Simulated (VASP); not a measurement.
# Cd3Se2 (P-3m1) in VASP: further runs

Cd3Se2 is run at these levels: PBE; tasks: single point.

Everything below comes from runs of VASP 6.6.1. Logs are shortened: lines on timing, memory, paths and dates and some standing lists are left out, and cuts for length are marked.

## Step 1: The cell of the first run

The structure is trigonal, space group P-3m1 (No. 164). The conventional cell has a = 4.111 Å, b = 4.111 Å, c = 9.257 Å, α = 90.00°, β = 90.00°, γ = 120.00°. Within 3.6 Å of Cd (site symmetry 3m) lie 2 Cd at 2.71 to 3.27 Å and 3 Se at 2.87 Å. Within 3.8 Å of Cd (site symmetry -3m) lie 6 Se at 2.89 Å and 2 Cd at 3.27 Å. Within 3.8 Å of Se (site symmetry 3m) lie 6 Cd at 2.87 to 2.89 Å.

## Step 2: Single point, PBE

INCAR reads:

```
PREC     = Accurate       # precision mode
ENCUT    = 500            # plane-wave cutoff, eV
EDIFF    = 1E-6           # SCF threshold, eV
ISMEAR   = 0              # smearing method
SIGMA    = 0.2            # smearing width, eV
LREAL    = False          # projectors in reciprocal space
LASPH    = True           # aspherical terms in the spheres
NELM     = 120            # most SCF steps
ALGO     = Normal         # electronic algorithm
ISIF     = 2              # what is computed and relaxed
LWAVE    = False          # write WAVECAR
LCHARG   = False          # write CHGCAR
GGA      = PE             # functional
NBANDS   = 32             # bands
GGA_COMPAT= False
```

KPOINTS reads:

```
Automatic mesh
0
Gamma
  5 5 2
```

POSCAR reads:

```
Cd3Se2
1.0
    4.1112815036      0.0000000000      0.0000000000
   -2.0556407518      3.5604742242      0.0000000000
    0.0000000000      0.0000000000      9.2567619751
Cd Se
3 2
Direct
    0.0000000000      0.0000000000      0.3534845571
    0.0000000000      0.0000000000      0.6465154429
    0.0000000000      0.0000000000      0.0000000000
    0.6666666667      0.3333333333      0.8212007189
    0.3333333333      0.6666666667      0.1787992811
```

Potentials or basis: VASP PAW PBE potentials, release 64 (Cd, Se).

Run with:

```sh
$ cat potpaw_PBE.64/Cd/POTCAR potpaw_PBE.64/Se/POTCAR > POTCAR
$ mpirun -np 1 vasp_std > vasp.out
```

OUTCAR:

```text
PREC = Accurate
   ENCUT = 500
   EDIFF = 1E-6
   ISMEAR = 0
   LREAL = False
   LASPH = True
   NELM = 120
   ISIF = 2
   GGA = PE

 ion  position               nearest neighbor table
   1  0.000  0.000  0.353-   2 2.71   5 2.87   5 2.87   5 2.87   3 3.27
   2  0.000  0.000  0.647-   1 2.71   4 2.87   4 2.87   4 2.87   3 3.27
   3  0.000  0.000  0.000-   4 2.89   5 2.89   5 2.89   4 2.89   4 2.89   5 2.89   1 3.27   2 3.27

   4  0.667  0.333  0.821-   2 2.87   2 2.87   2 2.87   3 2.89   3 2.89   3 2.89
   5  0.333  0.667  0.179-   1 2.87   1 2.87   1 2.87   3 2.89   3 2.89   3 2.89

  LATTYP: Found a hexagonal cell.
 ALAT       =     4.1112815036
 C/A-ratio  =     2.2515514851

  Lattice vectors:

 A1 = (   4.1112815036,   0.0000000000,   0.0000000000)
 A2 = (  -2.0556407518,   3.5604742242,   0.0000000000)
 A3 = (   0.0000000000,   0.0000000000,   9.2567619751)

Analysis of symmetry for initial positions (statically):
=====================================================================
 Subroutine PRICEL returns:
 Original cell was already a primitive cell.

 Routine SETGRP: Setting up the symmetry group for a
 hexagonal supercell.

 Subroutine GETGRP returns: Found 12 space group operations
 (whereof 12 operations were pure point group operations)
 out of a pool of 24 trial point group operations.

The static configuration has the point symmetry D_3d.

Analysis of symmetry for dynamics (positions and initial velocities):
=====================================================================
 Subroutine PRICEL returns:
 Original cell was already a primitive cell.

 Routine SETGRP: Setting up the symmetry group for a
 hexagonal supercell.

 Subroutine GETGRP returns: Found 12 space group operations
 (whereof 12 operations were pure point group operations)
 out of a pool of 24 trial point group operations.

The dynamic configuration has the point symmetry D_3d.

 Subroutine INISYM returns: Found 12 space group operations
 (whereof 12 operations are pure point group operations),
 and found     1 'primitive' translations

----------------------------------------------------------------------------------------

                                     Primitive cell

  volume of cell :     135.5015

  direct lattice vectors                    reciprocal lattice vectors
     4.111281504  0.000000000  0.000000000     0.243233162  0.140430732  0.000000000
    -2.055640752  3.560474224  0.000000000     0.000000000  0.280861463  0.000000000
     0.000000000  0.000000000  9.256761975     0.000000000  0.000000000  0.108029136

  length of vectors
     4.111281504  4.111281504  9.256761975     0.280861463  0.280861463  0.108029136

  position of ions in fractional coordinates (direct lattice)
     0.000000000  0.000000000  0.353484557
     0.000000000  0.000000000  0.646515443
     0.000000000  0.000000000  0.000000000
     0.666666667  0.333333333  0.821200719
     0.333333333  0.666666667  0.178799281

  ion indices of the primitive-cell ions
   primitive index   ion index
                 1           1
                 2           2
                 3           3
                 4           4
                 5           5

----------------------------------------------------------------------------------------

 KPOINTS: Automatic mesh

Automatic generation of k-mesh.
 Grid dimensions read from file:
 generate k-points for:    5    5    2

 Generating k-lattice:

  Cartesian coordinates                     Fractional coordinates (reciprocal lattice)
     0.048646632  0.028086146  0.000000000     0.200000000  0.000000000  0.000000000
     0.000000000  0.056172293  0.000000000     0.000000000  0.200000000  0.000000000
     0.000000000  0.000000000  0.054014568     0.000000000  0.000000000  0.500000000

  Length of vectors
     0.056172293  0.056172293  0.054014568

  Shift w.r.t. Gamma in fractional coordinates (k-lattice)
     0.000000000  0.000000000  0.000000000

 Subroutine IBZKPT returns following result:
 ===========================================

 Found     10 irreducible k-points:

 Following reciprocal coordinates:
            Coordinates               Weight
  0.000000  0.000000  0.000000      1.000000
  0.200000  0.000000  0.000000      6.000000
  0.400000  0.000000  0.000000      6.000000
  0.200000  0.200000  0.000000      6.000000
  0.400000  0.200000  0.000000      6.000000
  0.000000  0.000000  0.500000      1.000000
  0.200000  0.000000  0.500000      6.000000
  0.400000  0.000000  0.500000      6.000000
  0.200000  0.200000  0.500000      6.000000
  0.400000  0.200000  0.500000      6.000000
   k-points           NKPTS =     10   k-points in BZ     NKDIM =     10   number of bands    NBANDS=     32
   number of dos      NEDOS =    301   number of ions     NIONS =      5
   total plane-waves  NPLWV =  63000
   dimension x,y,z NGX =    30 NGY =   30 NGZ =   70
   dimension x,y,z NGXF=    60 NGYF=   60 NGZF=  140
   ions per type =               3   2
   NGX,Y,Z   is equivalent  to a cutoff of  12.13, 12.13, 12.57 a.u.
   NGXF,Y,Z  is equivalent  to a cutoff of  24.26, 24.26, 25.14 a.u.
 SYSTEM =  unknown system
   PREC   = accura    normal or accurate (medium, high low for compatibility)
   ISTART =      0    job   : 0-new  1-cont  2-samecut
   ICHARG =      2    charge: 1-file 2-atom 10-const
   ISPIN  =      1    spin polarized calculation?
   LNONCOLLINEAR =      F non collinear calculations
   LSORBIT =      F    spin-orbit coupling
   LASPH  =      T    aspherical Exc in radial PAW
   ENCUT  =  500.0 eV  36.75 Ry    6.06 a.u.   7.50  7.50 16.88*2*pi/ulx,y,z
   NELM   =    120;   NELMIN=  2; NELMDL= -5     # of ELM steps
   EDIFF  = 0.1E-05   stopping-criterion for ELM
   LREAL  =      F    real-space projection
   EDIFFG = 0.1E-04   stopping-criterion for IOM
   NSW    =      0    number of steps for IOM
   IBRION =     -1    ionic relax: 0-MD 1-quasi-New 2-CG
   NFREE  =      0    steps in history (QN), initial steepest desc. (CG)
   ISIF   =      2    stress and relaxation
   ISYM   =      2    0-nonsym 1-usesym 2-fastsym
   POTIM  = 0.5000    time-step for ionic-motion
   TEBEG  =    0.0;   TEEND  =   0.0 temperature during run
   PSTRESS=    0.0 pullay stress
   NELECT =      48.0000    total number of electrons
   NUPDOWN=      -1.0000    fix difference up-down
   EMIN   =  10.00;   EMAX   =-10.00  energy-range for DOS
   EFERMI =   0.00;   METHOD = LEGACY
   ISMEAR =     0;   SIGMA  =   0.20  broadening in eV -4-tet -1-fermi 0-gaus
   EFERMI_NEDOS =   21; number of points for ismear=-14 and -15
   IALGO  =     38    algorithm
   IMIX   =      4    mixing-type and parameters
     AMIX     =   0.40;   BMIX     =  1.00
     AMIX_MAG =   1.60;   BMIX_MAG =  1.00
  volume/ion in A,a.u.               =      27.10       182.88
  Fermi-wavevector in a.u.,A,eV,Ry     =   1.158352  2.188968 18.256014  1.341779
  Thomas-Fermi vector in A             =   2.294955
   LORBIT       =      0    0 simple, 1 ext, 2 COOP (PROOUT), +10 PAW based schemes
   GGA     = PE    functional components
   LHFCALC =     F    Hartree Fock is set to
   AEXX    =    0.0000 exact exchange contribution
   IVDW    =     0    specifies the selected vdW correction
   LEPSILON=     F    determine dielectric tensor
   LRPA    =     F    only Hartree local field effects (RPA)
 non-spin polarized calculation
 Gauss-broadening in eV      SIGMA  =   0.20
  energy-cutoff  :      500.00
  volume of cell :      135.50
 maximum number of plane-waves:      3473
 NGX is ok and might be reduce to    30

 number of electron      47.9999995 magnetization

 Free energy of the ion-electron system (eV)
  ---------------------------------------------------
  ext. energy  EPLUGINS =         0.00000000
  ---------------------------------------------------
  free energy    TOTEN  =       -10.97131112 eV

  energy without entropy =      -10.96103792  energy(sigma->0) =      -10.96617452

 E-fermi :   1.5442     XC(G=0):  -9.3210

 val. band max:        1.3756003903   @ k =   0.2000   0.0000   0.5000
 cond. band min:       2.3654858345   @ k =   0.4000   0.2000   0.5000
 fundamental gap:      0.9898854442
 Fermi energy:         1.5442403493

 k-point     1 :       0.0000    0.0000    0.0000
  band No.  band energies     occupation
      1     -11.4534      2.00000
      2     -11.0031      2.00000
      3      -7.1496      2.00000
      4      -6.9126      2.00000
      5      -6.9126      2.00000
      6      -6.7542      2.00000
[... 24 lines left out ...]
     31       8.4706      0.00000
     32       8.4707      0.00000

 k-point     2 :       0.2000    0.0000    0.0000
  band No.  band energies     occupation
      1     -11.2677      2.00000
      2     -10.9395      2.00000
      3      -7.1496      2.00000
      4      -6.8973      2.00000
      5      -6.8297      2.00000
      6      -6.7455      2.00000
[... 24 lines left out ...]
     31       7.5255      0.00000
     32       8.0833      0.00000

 k-point     3 :       0.4000    0.0000    0.0000
  band No.  band energies     occupation
      1     -10.9331      2.00000
      2     -10.8332      2.00000
      3      -7.1623      2.00000
      4      -6.9022      2.00000
      5      -6.8262      2.00000
      6      -6.7465      2.00000
[... 24 lines left out ...]
     31       7.7254      0.00000
     32       8.5009      0.00000

 k-point     4 :       0.2000    0.2000    0.0000
  band No.  band energies     occupation
      1     -11.0005      2.00000
      2     -10.8566      2.00000
      3      -7.1572      2.00000
      4      -6.8974      2.00000
      5      -6.7871      2.00000
      6      -6.7692      2.00000
[... 24 lines left out ...]
     31       7.2360      0.00000
     32       7.7150      0.00000

 k-point     5 :       0.4000    0.2000    0.0000
  band No.  band energies     occupation
      1     -10.8267      2.00000
      2     -10.7983      2.00000
      3      -7.1635      2.00000
      4      -6.9042      2.00000
      5      -6.8298      2.00000
      6      -6.7693      2.00000
[... 24 lines left out ...]
     31       6.9754      0.00000
     32       7.6217      0.00000

 k-point     6 :       0.0000    0.0000    0.5000
  band No.  band energies     occupation
      1     -11.4416      2.00000
      2     -11.0182      2.00000
      3      -7.0118      2.00000
      4      -6.9386      2.00000
      5      -6.9386      2.00000
      6      -6.9177      2.00000
[... 24 lines left out ...]
     31       7.4637      0.00000
     32       8.3461      0.00000

 k-point     7 :       0.2000    0.0000    0.5000
  band No.  band energies     occupation
      1     -11.2587      2.00000
      2     -10.9499      2.00000
      3      -7.0055      2.00000
      4      -6.9355      2.00000
      5      -6.8967      2.00000
      6      -6.8231      2.00000
[... 24 lines left out ...]
     31       7.9988      0.00000
     32       8.2417      0.00000

 k-point     8 :       0.4000    0.0000    0.5000
  band No.  band energies     occupation
      1     -10.9303      2.00000
      2     -10.8359      2.00000
      3      -6.9909      2.00000
      4      -6.9535      2.00000
      5      -6.8834      2.00000
      6      -6.8490      2.00000
[... 24 lines left out ...]
     31       7.3744      0.00000
     32       7.6472      0.00000

 k-point     9 :       0.2000    0.2000    0.5000
  band No.  band energies     occupation
      1     -10.9957      2.00000
      2     -10.8613      2.00000
      3      -6.9933      2.00000
      4      -6.9415      2.00000
      5      -6.8546      2.00000
      6      -6.8071      2.00000
[... 24 lines left out ...]
     31       7.3295      0.00000
     32       8.3804      0.00000

 k-point    10 :       0.4000    0.2000    0.5000
  band No.  band energies     occupation
      1     -10.8267      2.00000
      2     -10.7982      2.00000
      3      -6.9851      2.00000
      4      -6.9123      2.00000
      5      -6.8650      2.00000
      6      -6.8321      2.00000
[... 24 lines left out ...]
     31       7.8009      0.00000
     32       8.5598      0.00000

------------------------ aborting loop because EDIFF is reached ----------------------------------------

  FORCE on cell =-STRESS in cart. coord.  units (eV):
  Direction    XX          YY          ZZ          XY          YZ          ZX
  --------------------------------------------------------------------------------------
  -------------------------------------------------------------------------------------
  Total        0.1119728      0.1119728      0.2276239      0.0000000      0.0000000      0.0000000
  in kB        1.3239723      1.3239723      2.6914372      0.0000000      0.0000000      0.0000000
  external PRESSURE =       1.7797939 kB  Pullay stress =       0.0000000 kB

 VOLUME and BASIS-vectors are now :
 -----------------------------------------------------------------------------
  energy-cutoff  :      500.00
  volume of cell :      135.50
      direct lattice vectors                 reciprocal lattice vectors
     4.111281504  0.000000000  0.000000000     0.243233162  0.140430732  0.000000000
    -2.055640752  3.560474224  0.000000000     0.000000000  0.280861463  0.000000000
     0.000000000  0.000000000  9.256761975     0.000000000  0.000000000  0.108029136

 POSITION                                       TOTAL-FORCE (eV/Angst)
 -----------------------------------------------------------------------------------
      0.00000      0.00000      3.27212         0.000000     -0.000000      0.016719
      0.00000      0.00000      5.98464         0.000000      0.000000     -0.016719
      0.00000      0.00000      0.00000         0.000000     -0.000000     -0.000000
      2.05564      1.18682      7.60166        -0.000000     -0.000000      0.000756
     -0.00000      2.37365      1.65510         0.000000      0.000000     -0.000756
 -----------------------------------------------------------------------------------
    total drift:                                0.000000      0.000000      0.000000

  FREE ENERGIE OF THE ION-ELECTRON SYSTEM (eV)
  ---------------------------------------------------
  free  energy   TOTEN  =       -10.9713111243 eV

  energy  without entropy=      -10.9610379162  energy(sigma->0) =      -10.96617452
```

Run time: 32 s. Hardware: 1 thread of Intel Xeon 8481C, shared host; peak memory 0.24 GiB.

What came out:

| Quantity | Value |
| --- | --- |
| Free energy | -10.9713 eV |
| Pressure | 0.2 GPa |
| Largest force | 0.017 eV/Å |
| Band gap on the k mesh | zero (bands 24 and 25 overlap by 0.04 eV) |

Forces on the atoms (eV/Å):
```
Cd   0.000  0.000  0.017
Cd   0.000  0.000 -0.017
Cd   0.000  0.000  0.000
Se   0.000  0.000  0.001
Se   0.000  0.000 -0.001
```

Stress tensor (GPa, compression positive):
```
0.13 0.00 0.00
0.00 0.13 0.00
0.00 0.00 0.27
```

Levels at points of the mesh, in eV from the Fermi level:
| k point | band 21 | band 22 | band 23 | band 24 | band 25 | band 26 | band 27 | band 28 |
| --- | --- | --- | --- | --- | --- | --- | --- | --- |
| (0.00, 0.00, 0.00) | -0.92 | -0.92 | -0.59 | -0.59 | 1.58 | 1.67 | 4.82 | 5.56 |
| (0.00, 0.00, 0.50) | -0.88 | -0.62 | -0.62 | -0.38 | -0.21 | 2.25 | 5.02 | 5.81 |

Caveat: semilocal functionals underestimate gaps, and a narrow one can read as zero.

## Step 3: Single point, PBE

INCAR reads:

```
PREC = Accurate
ENCUT = 500
EDIFF = 1E-6
ISMEAR = 0
SIGMA = 0.1
LREAL = F
LASPH = T
NELM = 120
ALGO = Normal
ISIF = 2
LWAVE = F
LCHARG = F
GGA = PE
NBANDS = 32
GGA_COMPAT = F
```

KPOINTS reads:

```
regular mesh
0
Gamma
  6 6 2
```

POSCAR is that of step 2.

Potentials or basis: VASP PAW PBE potentials, release 64 (Cd, Se).

Run with:

```sh
$ cat potpaw_PBE.64/Cd/POTCAR potpaw_PBE.64/Se/POTCAR > POTCAR
$ mpirun -np 1 vasp_std > vasp.out
```

Run time: 60 s. Hardware: 1 thread of Intel Xeon (Emerald Rapids), shared host; peak memory 0.24 GiB.

It converged, with:

* Free energy: -10.9818 eV
* Pressure: 0.1 GPa
* Largest force: 0.030 eV/Å
* Band gap on the k mesh: zero (bands 24 and 25 overlap by 0.06 eV)

Forces on the atoms (eV/Å):
```
Cd   0.000  0.000  0.030
Cd   0.000  0.000 -0.030
Cd   0.000  0.000  0.000
Se   0.000  0.000  0.002
Se   0.000  0.000 -0.002
```

Stress tensor (GPa, compression positive):
```
0.01 0.00 0.00
0.00 0.01 0.00
0.00 0.00 0.29
```

Levels at points of the mesh, in eV from the Fermi level:
```
           k point  band 21  band 22  band 23  band 24  band 25  band 26  band 27  band 28
(0.00, 0.00, 0.00)    -0.87    -0.87    -0.54    -0.54     1.64     1.73     4.87     5.62
(0.50, 0.00, 0.00)    -2.48    -2.00    -0.94    -0.45     1.51     1.65     2.49     4.47
(0.00, 0.00, 0.50)    -0.83    -0.57    -0.57    -0.33    -0.15     2.31     5.08     5.87
(0.50, 0.00, 0.50)    -1.92    -1.90    -1.14    -1.06     0.45     2.89     2.97     3.60
```

Caveat: semilocal functionals underestimate gaps, and a narrow one can read as zero.

The gap in the log of VASP goes by the Fermi energy; the results here count the filled bands.